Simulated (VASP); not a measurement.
NaH, 2 atoms in the cell. The structure is cubic, space group Fm-3m (No. 225). Conventional cell: a = 4.944 Å, b = 4.944 Å, c = 4.944 Å, α = 90.00°, β = 90.00°, γ = 90.00°. Na (site symmetry m-3m) has 6 H at 2.47 Å within 3.3 Å. H (site symmetry m-3m) has 6 Na at 2.47 Å within 3.3 Å. 

```yaml
Program: VASP 6.6.1
Task: electric field gradients
Functional: LDA
Potentials_or_basis: VASP PAW LDA potentials, release 64 (Na_pv, H)
Cutoff: 400 eV
k_mesh: 9 × 9 × 9
Occupations: fermi-dirac, width 0.03 eV
Spin: non-collinear spin, zero start, spin-orbit coupling
Starting_moments: "[[0.0, 0.0, 0.0], [0.0, 0.0, 0.0]] μB"
Dipole_correction: no
Further_INCAR_settings: ALGO = Normal; EDIFF = 1e-08; NBANDS = 20
```

Potentials or basis: VASP PAW LDA potentials, release 64 (Na_pv, H).

Run with:

```sh
$ cat potpaw_LDA.64/Na_pv/POTCAR potpaw_LDA.64/H/POTCAR > POTCAR
$ mpirun -np 1 vasp_ncl > vasp.out
```

Hardware: 1 thread of Intel(R) Xeon(R) Platinum 8259CL CPU @ 2.50GHz (Skylake/Cascade Lake) (shared host).

Task: Estimate the wall time of this run.

Result: Wall time 20 s on 1 thread of Intel(R) Xeon(R) Platinum 8259CL CPU @ 2.50GHz (Skylake/Cascade Lake), on a shared host, peak memory 0.17 GiB. Counts: scf iterations 13, k points 35.
